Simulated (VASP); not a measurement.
# SiO2 (P1) in VASP: single point with HSE06

Aim: the single point of SiO2 with HSE06.

Program: VASP 6.6.1. These are calculated values, not measurements. Logs are shortened: lines on timing, memory, paths and dates and some standing lists are left out, and cuts for length are marked.

**1. The cell of the first run**

The typed cell holds 72 atoms: a = 10.127 Å, b = 10.127 Å, c = 15.190 Å, α = 121.42°, β = 121.42°, γ = 87.56°.

**2. Single point, HSE06**

POSCAR

```
SiO2
1.0
   -4.9545800000      4.9545800000      7.3113420000
    4.9545800000     -4.9545800000      7.3113420000
    7.4318700000      7.4318700000    -10.9670130000
Si O
24 48
Direct
    0.0092360000     -0.0026180000      0.0010400000
    0.3755790000      0.1282990000      0.1629750000
   -0.0029360000      0.0010600000      0.3339390000
    0.3752090000      0.1216250000      0.5005050000
    0.0055330000     -0.0043720000      0.6661060000
    0.3664400000      0.1255640000      0.8286980000
   -0.0049700000      0.5064970000      0.0023650000
    0.3724120000      0.6169070000      0.1642220000
   -0.0047690000      0.4998730000      0.3312980000
    0.3707170000      0.6239780000      0.5016630000
    0.0011800000      0.5079760000      0.6691800000
    0.3779730000      0.6267990000      0.8317660000
    0.5030090000      0.0004020000      0.0005970000
    0.8728710000      0.1274500000      0.1703600000
    0.5006490000     -0.0064500000      0.3369430000
    0.8711710000      0.1290090000      0.4968690000
    0.5029620000     -0.0007660000      0.6645070000
    0.8724520000      0.1300150000      0.8337140000
    0.4999740000      0.5052830000     -0.0033590000
    0.8700140000      0.6242340000      0.1647040000
    0.4956230000      0.4994270000      0.3319500000
    0.8802660000      0.6270100000      0.5055750000
    0.4911550000      0.4989270000      0.6649930000
    0.8729100000      0.6287910000      0.8330710000
    0.1858620000      0.1079250000      0.1127660000
    0.4825600000      0.3104760000      0.2815070000
    0.3855260000      0.0641670000      0.0496300000
    0.4248690000      0.0188100000      0.2167060000
    0.1814270000      0.1165950000      0.4455960000
    0.4850770000      0.3125760000      0.6161720000
    0.3881330000      0.0644070000      0.3748330000
    0.4365760000      0.0129640000      0.5495870000
    0.1807520000      0.1197300000      0.7837790000
    0.4853380000      0.3126570000      0.9447570000
    0.3843930000      0.0636660000      0.7117590000
    0.4380630000      0.0066520000      0.8843780000
    0.1867520000      0.6063940000      0.1160060000
    0.4893380000      0.8117580000      0.2807540000
    0.3917200000      0.5607940000      0.0529950000
    0.4357030000      0.5200690000      0.2166470000
    0.1783120000      0.6102050000      0.4481840000
    0.4847990000      0.8152200000      0.6117660000
    0.3912600000      0.5610880000      0.3843750000
    0.4361260000      0.5123000000      0.5493470000
    0.1895010000      0.6187860000      0.7785590000
    0.4888150000      0.8161720000      0.9494260000
    0.3918900000      0.5677070000      0.7234170000
    0.4423880000      0.5204130000      0.8850800000
    0.6866170000      0.1116660000      0.1171010000
    0.9857510000      0.3160350000      0.2828080000
    0.8842330000      0.0581900000      0.0528810000
    0.9398370000      0.0183370000      0.2182910000
    0.6847170000      0.1113740000      0.4477080000
    0.9829750000      0.3159500000      0.6173120000
    0.8905640000      0.0610390000      0.3821400000
    0.9354920000      0.0119150000      0.5509350000
    0.6883570000      0.1119370000      0.7837890000
    0.9863830000      0.3171210000      0.9510470000
    0.8778080000      0.0619130000      0.7255190000
    0.9323740000      0.0145780000      0.8872440000
    0.6832260000      0.6131380000      0.1163030000
    0.9859250000      0.8108890000      0.2829560000
    0.8886260000      0.5596070000      0.0524220000
    0.9389680000      0.5144270000      0.2195690000
    0.6937120000      0.6094270000      0.4460460000
    0.9878050000      0.8113820000      0.6151790000
    0.8849120000      0.5648750000      0.3848940000
    0.9390920000      0.5153320000      0.5486930000
    0.6934630000      0.6116100000      0.7840730000
    0.9878970000      0.8156820000      0.9456140000
    0.8934140000      0.5629270000      0.7151670000
    0.9399250000      0.5154730000      0.8877950000
```

INCAR.step1

```
ALGO     = Normal         # electronic algorithm
EDIFF    = 1E-5           # SCF threshold, eV
ENCUT    = 520            # plane-wave cutoff, eV
GGA      = PE             # functional
GGA_COMPAT= F            
ISIF     = 2              # what is computed and relaxed
ISMEAR   = 0              # smearing method
LASPH    = T              # aspherical terms in the spheres
LREAL    = Auto         
LWAVE    = T              # write WAVECAR
NBANDS   = 234            # bands
NCORE    = 4            
NELM     = 120            # most SCF steps
PREC     = Accurate       # precision mode
SIGMA    = 0.01           # smearing width, eV
```

INCAR.step2

```
ALGO     = Normal         # electronic algorithm
EDIFF    = 1E-6           # SCF threshold, eV
ENCUT    = 520            # plane-wave cutoff, eV
GGA      = PE             # functional
GGA_COMPAT= F            
HFSCREEN = 0.2079         # screening, 1/A
ISIF     = 2              # what is computed and relaxed
ISMEAR   = 0              # smearing method
ISTART   = 1            
LASPH    = T              # aspherical terms in the spheres
LCHARG   = T              # write CHGCAR
LELF     = T              # ELF
LHFCALC  = T              # exact exchange
LREAL    = Auto         
LVHAR    = T            
LWAVE    = F              # write WAVECAR
NBANDS   = 234            # bands
NCORE    = 4            
NELM     = 120            # most SCF steps
PREC     = Accurate       # precision mode
PRECFOCK = Fast         
SIGMA    = 0.01           # smearing width, eV
```

KPOINTS

```
k-points
0
Gamma
  1 1 1
```

Potentials or basis: VASP PAW PBE potentials, release 64 (Si, O).

On the command line:

```console
$ cat potpaw_PBE.64/Si/POTCAR potpaw_PBE.64/O/POTCAR > POTCAR
$ cp INCAR.step1 INCAR
$ mpirun -np 4 vasp_gam > vasp.out
$ cp INCAR.step2 INCAR
$ mpirun -np 4 vasp_gam > vasp.out
```

OUTCAR:

```text
EDIFF = 1E-6
   ENCUT = 520
   GGA = PE
   HFSCREEN = 0.2079
   ISIF = 2
   ISMEAR = 0
   ISTART = 1
   LASPH = T
   LHFCALC = T
   LREAL = Auto
   NELM = 120
   PREC = Accurate
   PRECFOCK = Fast

 ion  position               nearest neighbor table
   1  0.009  0.997  0.001-  25 1.54  70 1.54  60 1.59  51 1.75   2 3.01  24 3.03  18 3.15
   2  0.376  0.128  0.163-  27 1.55  26 1.58  28 1.62  25 1.63   1 3.01  21 3.04  13 3.05
   3  0.997  0.001  0.334-  55 1.54  29 1.60  62 1.64  52 1.64  16 3.04  14 3.05  20 3.09   4 3.10

   4  0.375  0.122  0.501-  32 1.57  30 1.63  29 1.68  31 1.76  17 3.02  15 3.04  23 3.10   3 3.10

   5  0.006  0.996  0.666-  33 1.57  66 1.58  56 1.61  59 1.86   6 2.97  22 3.03
   6  0.366  0.126  0.829-  33 1.62  34 1.63  35 1.66  36 1.74   5 2.97  19 3.12  13 3.14  17 3.14

   7  0.995  0.506  0.002-  63 1.55  72 1.58  37 1.62  58 1.64  20 3.03  18 3.09  24 3.09   8 3.10

   8  0.372  0.617  0.164-  40 1.50  39 1.60  37 1.61  38 1.67  21 3.03  15 3.09   7 3.10  19 3.12
[... 73 lines left out ...]
  71  0.893  0.563  0.715-  11 1.53  24 1.68
  72  0.940  0.515  0.888-   7 1.58  24 1.68

  Warning from LATTYP: Got some problem with cell dimensions!
  Tried to take original basis but could not verify dimensions!
  LATTYP: Found a base centered monoclinic cell.
 ALAT       =    14.6226840000
 B/A-ratio  =     0.9583513166
 C/A-ratio  =     0.7609999677
 COS(beta)  =    -0.3285151256

  Lattice vectors:

 A1 = (   4.9545800000,  -4.9545800000,  -7.3113420000)
 A2 = (  -4.9545800000,   4.9545800000,  -7.3113420000)
 A3 = (   7.4318700000,   7.4318700000,   3.6556710000)

Analysis of symmetry for initial positions (statically):
=====================================================================
 Subroutine PRICEL returns:
 Original cell was already a primitive cell.

 Routine SETGRP: Setting up the symmetry group for a
 base centered monoclinic supercell.

 Subroutine GETGRP returns: Found  1 space group operations
 (whereof  1 operations were pure point group operations)
 out of a pool of  4 trial point group operations.

The static configuration has the point symmetry C_1 .

Analysis of symmetry for dynamics (positions and initial velocities):
=====================================================================
 Subroutine PRICEL returns:
 Original cell was already a primitive cell.

 Routine SETGRP: Setting up the symmetry group for a
 base centered monoclinic supercell.

 Subroutine GETGRP returns: Found  1 space group operations
 (whereof  1 operations were pure point group operations)
 out of a pool of  4 trial point group operations.

The dynamic configuration has the point symmetry C_1 .

 Subroutine INISYM returns: Found  1 space group operations
 (whereof  1 operations are pure point group operations),
 and found     1 'primitive' translations

----------------------------------------------------------------------------------------

                                     Primitive cell

  volume of cell :    1076.8669

  direct lattice vectors                    reciprocal lattice vectors
    -4.954580000  4.954580000  7.311342000     0.000000000  0.100916728  0.068386898
     4.954580000 -4.954580000  7.311342000     0.100916728  0.000000000  0.068386898
[... 192 lines left out ...]
   PREC   = accura    normal or accurate (medium, high low for compatibility)
   ISTART =      1    job   : 0-new  1-cont  2-samecut
   ICHARG =      0    charge: 1-file 2-atom 10-const
   ISPIN  =      1    spin polarized calculation?
   LNONCOLLINEAR =      F non collinear calculations
   LSORBIT =      F    spin-orbit coupling
   LASPH  =      T    aspherical Exc in radial PAW
   ENCUT  =  520.0 eV  38.22 Ry    6.18 a.u.  18.83 18.83 28.24*2*pi/ulx,y,z
   NELM   =    120;   NELMIN=  2; NELMDL=  0     # of ELM steps
   EDIFF  = 0.1E-05   stopping-criterion for ELM
   LREAL  =      T    real-space projection
   EDIFFG = 0.1E-04   stopping-criterion for IOM
   NSW    =      0    number of steps for IOM
   IBRION =     -1    ionic relax: 0-MD 1-quasi-New 2-CG
   NFREE  =      0    steps in history (QN), initial steepest desc. (CG)
   ISIF   =      2    stress and relaxation
   ISYM   =      3    0-nonsym 1-usesym 2-fastsym
   POTIM  = 0.5000    time-step for ionic-motion
   TEBEG  =    0.0;   TEEND  =   0.0 temperature during run
   PSTRESS=    0.0 pullay stress
   NELECT =     384.0000    total number of electrons
   NUPDOWN=      -1.0000    fix difference up-down
   EMIN   =  10.00;   EMAX   =-10.00  energy-range for DOS
   EFERMI =   0.00;   METHOD = LEGACY
   ISMEAR =     0;   SIGMA  =   0.01  broadening in eV -4-tet -1-fermi 0-gaus
   EFERMI_NEDOS =   21; number of points for ismear=-14 and -15
   IALGO  =     38    algorithm
   IMIX   =      1    mixing-type and parameters
     AMIX     =   0.40;   BMIX     =  1.00
     AMIX_MAG =   1.60;   BMIX_MAG =  1.00
  volume/ion in A,a.u.               =      14.96       100.93
  Fermi-wavevector in a.u.,A,eV,Ry     =   1.160908  2.193798 18.336680  1.347708
  Thomas-Fermi vector in A             =   2.297486
   LORBIT       =      0    0 simple, 1 ext, 2 COOP (PROOUT), +10 PAW based schemes
   GGA     = PE    functional components
   LHFCALC =     T    Hartree Fock is set to
   PRECFOCK=fast      Normal, Fast or Accurate (Low or Medium for compatibility)
   ENCUT4O =  -1.0   cutoff for four orbital integrals eV
   NKREDX  =     1    reduce k-point grid by
   NKREDY  =     1    reduce k-point grid by
   NKREDZ  =     1    reduce k-point grid by
   AEXX    =    0.2500 exact exchange contribution
   HFSCREEN=    0.2079 screening length (either q_TF or 0.3 A-1)
   HFSCREENC=   0.2079 screening length for correlation (either q_TF or 0.3 A-1)
   ENCUTFOCK=  -1.0 apply spherical cutoff to Coloumb kernel
   IVDW    =     0    specifies the selected vdW correction
   LEPSILON=     F    determine dielectric tensor
   LRPA    =     F    only Hartree local field effects (RPA)
 non-spin polarized calculation
 Gauss-broadening in eV      SIGMA  =   0.01
  energy-cutoff  :      520.00
  volume of cell :     1076.87
 maximum number of plane-waves:     14501
 NGX is ok and might be reduce to    70
  NGX = 40; NGY = 40; NGZ = 60

 number of electron     384.0000006 magnetization

 Free energy of the ion-electron system (eV)
  ---------------------------------------------------
  ext. energy  EPLUGINS =         0.00000000
  ---------------------------------------------------
  free energy    TOTEN  =      -694.35301617 eV

  energy without entropy =     -694.35301617  energy(sigma->0) =     -694.35301617

 E-fermi :  -0.8351     XC(G=0):  -6.7716

 val. band max:       -0.9678323707   @ k =   0.0000   0.0000   0.0000
 cond. band min:       5.8174050589   @ k =   0.0000   0.0000   0.0000
 fundamental gap:      6.7852374296
 Fermi energy:        -0.8351419013

 k-point     1 :       0.0000    0.0000    0.0000
  band No.  band energies     occupation
      1     -23.0152      2.00000
      2     -22.5871      2.00000
      3     -22.4882      2.00000
      4     -22.3640      2.00000
      5     -22.2808      2.00000
      6     -22.2448      2.00000
[... 196 lines left out ...]
    203       8.8166      0.00000
    204       8.9470      0.00000
 [bands above 204 left out]

------------------------ aborting loop because EDIFF is reached ----------------------------------------

  FORCE on cell =-STRESS in cart. coord.  units (eV):
  Direction    XX          YY          ZZ          XY          YZ          ZX
  --------------------------------------------------------------------------------------
  -------------------------------------------------------------------------------------
  Total       14.6142165      9.3824946      8.8453739      0.9392427     -1.3221415     -4.2824003
  in kB       21.7432309     13.9594037     13.1602682      1.3974182     -1.9671001     -6.3714136
  external PRESSURE =      16.2876343 kB  Pullay stress =       0.0000000 kB

 VOLUME and BASIS-vectors are now :
 -----------------------------------------------------------------------------
  energy-cutoff  :      520.00
  volume of cell :     1076.87
      direct lattice vectors                 reciprocal lattice vectors
    -4.954580000  4.954580000  7.311342000     0.000000000  0.100916728  0.068386898
     4.954580000 -4.954580000  7.311342000     0.100916728  0.000000000  0.068386898
     7.431870000  7.431870000-10.967013000     0.067277818  0.067277818  0.000000000

 POSITION                                       TOTAL-FORCE (eV/Angst)
 -----------------------------------------------------------------------------------
      4.90358     -4.88812      7.34832         4.090009     -3.850870     -1.672456
     -0.01396      2.43638      1.89668         0.710896      1.359473     -3.726025
     -2.45299      7.41657      3.63531        -3.195247     -0.205635      1.744487
      2.46329      4.97609     -1.85652        -0.530608     -3.547599      2.082872
      9.85592      0.04491      0.01464         2.885274     -3.390989     -2.322562
      4.96534      7.35222     -5.49113        -1.081697      2.594354      0.478061
[... 64 lines left out ...]
      3.67760      6.95245      2.80456         3.825022     -0.455153     -2.746678
      4.49500      8.70096      0.90445         0.434239     -2.403882      1.758994
 -----------------------------------------------------------------------------------
    total drift:                               -0.017344      0.007661      0.010456

  FREE ENERGIE OF THE ION-ELECTRON SYSTEM (eV)
  ---------------------------------------------------
  free  energy   TOTEN  =      -694.3530161674 eV

  energy  without entropy=     -694.3530161674  energy(sigma->0) =     -694.35301617
```

It took 22 min on 4 MPI ranks of Intel Xeon Platinum 8375C at 2.90GHz (Ice Lake), shared host; peak memory 0.62 GiB.

Results:

```
Free energy            : -694.3530 eV
Pressure               : 1.6 GPa
Largest force          : 12.326 eV/Å
Band gap on the k mesh : 6.79 eV
```

Forces in eV/Å, atoms in the order of the input:
```
Si   4.090 -3.851 -1.672
Si   0.711  1.359 -3.726
Si  -3.195 -0.206  1.744
Si  -0.531 -3.548  2.083
Si   2.885 -3.391 -2.323
Si  -1.082  2.594  0.478
Si  -2.794  2.362  0.470
Si   2.413 -3.409  3.391
Si   1.120 -0.258 -1.634
Si  -0.360 -2.083  1.583
Si  -3.337  0.692  1.357
Si   4.548  0.259 -1.678
Si   1.658 -0.130 -1.004
Si  -1.078 -0.600  2.107
Si  -2.013 -3.134  4.443
Si  -0.143  1.808 -1.116
Si   2.330  0.562 -0.463
Si   5.350  4.881 -4.165
Si   0.250  1.080 -3.131
Si   0.636  1.519 -0.761
Si  -1.463  1.680  2.202
Si  -1.655 -2.989  1.324
Si  -1.046  2.304  2.137
Si  -1.927  2.759  1.419
O    0.827  1.712  1.873
O    1.629 -0.300  1.714
O   -2.350 -0.188  1.921
O   -0.518  1.907 -0.297
O   -0.576  2.585  1.107
O   -0.004 -0.384 -0.284
O    5.556  0.631 -4.818
O   -0.588 -0.226  0.325
O   -0.223  1.655  0.834
O    0.232 -0.699  0.123
O    0.495  0.544 -0.893
O    0.486 -4.130  2.735
O    0.422 -0.255  0.142
O   -1.886  0.244 -1.767
O   -1.164 -0.539  0.929
O   -1.000  4.996 -3.805
O   -0.074  2.696  1.932
O   -1.668  0.217 -1.742
O    2.363 -0.107 -1.726
O    0.618  0.685 -0.841
O   -0.229  0.580 -0.194
O   -1.284  0.381 -1.194
O   -3.245 -1.274  2.343
O   -0.407 -0.573  0.108
O    0.760 -0.034 -0.283
O   -0.340  0.126 -0.746
O   -1.755  0.764  1.559
O    0.136  1.925 -2.050
O   -0.102  0.894  0.567
O   -0.213 -0.343  0.505
O    2.787 -0.654 -2.059
O    0.645 -1.185  0.927
O    0.721 -1.869 -1.331
O    0.398 -0.384 -0.083
O   -9.997 -1.459  7.061
O    0.273 -1.301  1.274
O   -0.242  0.819  0.945
O    0.495 -0.564  0.410
O    1.457 -1.053 -0.838
O   -0.003 -2.182  1.257
O    0.500 -2.266 -2.159
O    1.083  0.961  0.559
O   -0.723  0.467  0.702
O   -0.332  2.758 -1.945
O    0.113 -3.867 -2.776
O   -2.700  0.885 -2.101
O    3.825 -0.455 -2.747
O    0.434 -2.404  1.759
```

Stress tensor (GPa, compression positive):
```
 2.17  0.14 -0.64
 0.14  1.40 -0.20
-0.64 -0.20  1.32
```

Caveat: the k points lie up to 0.64 Å⁻¹ apart; the PAW data sets were made with another functional, which shifts forces and pressure a little; an odd mesh through Γ misses points on the zone boundary, where band edges can lie.
